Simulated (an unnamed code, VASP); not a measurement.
**One calculation of TiO, two programs**

The input POSCAR:

```
TiO
1.0
    2.8516080131      0.0000000000      0.0000000000
   -1.4258040066      2.4695649810      0.0000000000
    0.0000000000      0.0000000000      5.5675030000
Ti O
2 2
Direct
    0.3333333333      0.6666666667      0.2500000000
    0.6666666667      0.3333333333      0.7500000000
    0.0000000000      0.0000000000      0.0000000000
    0.0000000000      0.0000000000      0.5000000000
```

File INCAR.step1:

```
SYSTEM = TiO
  PREC = Accurate
  ENCUT = 520
  ISMEAR = -1
  SIGMA = 0.1
  LREAL = .False.
  LASPH = .True.
  NELM = 80
  NBANDS = 26
  GGA = PE
  ALGO = Normal
  EDIFF = 1E-4
  LWAVE = .True.
  LCHARG = .False.
```

The input INCAR.step2:

```
SYSTEM = TiO
  PREC = Accurate
  ENCUT = 520
  EDIFF = 1E-7
  ISMEAR = -1
  SIGMA = 0.1
  LREAL = .False.
  LASPH = .True.
  NELM = 80
  ALGO = Normal
  ISIF = 2
  LWAVE = .False.
  LCHARG = .False.
  METAGGA = R2SCAN
  LMIXTAU = .True.
  NBANDS = 26
  ISTART = 1
```

The input KPOINTS:

```
Automatic mesh
0
Gamma
  18 18 8
  0 0 0
```

Input for the unnamed code:

```yaml
crystal:
  lattice:
    - [2.8516080131, 0.0, 0.0]
    - [-1.4258040066, 2.469564981, 0.0]
    - [0.0, 0.0, 5.567503]
  atoms:
    - { symbol: Ti, position: [0.3333333333, 0.6666666667, 0.25] }
    - { symbol: Ti, position: [0.6666666667, 0.3333333333, 0.75] }
    - { symbol: O, position: [0.0, 0.0, 0.0] }
    - { symbol: O, position: [0.0, 0.0, 0.5] }
basis:
  ecutwfc: 500
kpoints:
  mp_grid: { grid: [18, 18, 8] }
hamiltonian:
  xc: r2scan
scf:
  occupations: { method: fermi_dirac, width: 0.1 }
output:
  forces: true
  stress: true
  eigenvalues: true
```

Alike in both runs: task single point; functional r2SCAN; k mesh 18 × 18 × 8; occupations fermi-dirac, width 0.1 eV; no spin polarisation.

|  | VASP | unnamed code |
| --- | --- | --- |
| version | VASP 6.6.1 | unnamed code |
| potentials or method | VASP PAW PBE potentials, release 64 (Ti_sv, O) | scalar-relativistic, plane waves, PAW |
| plane-wave cutoff (eV) | 520 | 500 |
| valence electrons in the cell | 36 | 36 |

|  | VASP | unnamed code | unnamed code less VASP |
| --- | --- | --- | --- |
| gap on the k mesh at the Fermi level (eV) | none | none | - |
| pressure (GPa) | -3.7 | -5.3 | -1.69 |
| traceless stress, the component that is largest in VASP (GPa) | 0.79 | 0.53 | -0.262 |

VASP's potentials were made for PBE, not for r2SCAN. A gap of «none» marks a metal or a gap that the smearing closes. With one functional, cell and mesh, what is left measures potentials, basis and numerics.

Run times:

|  | unnamed code | VASP |
| --- | --- | --- |
| wall time | 41 s | not given |
| run on | 1 thread | 1 core |
| processor | Intel Xeon at 2.5 GHz (Skylake/Cascade Lake) | Intel Xeon Platinum 8488C (Sapphire Rapids) |
| launch command | `dft run input.yaml --threads 1 --pin off --max-ram 2560MiB --backend cpu --events-out ev --progress --plain --runs-dir out` | `mpirun -np 1 vasp_std > vasp.out` |

Each time is that of a single run on a host shared with other jobs, which can slow it. A time includes anything else that the run computed. The unnamed code was a development build.
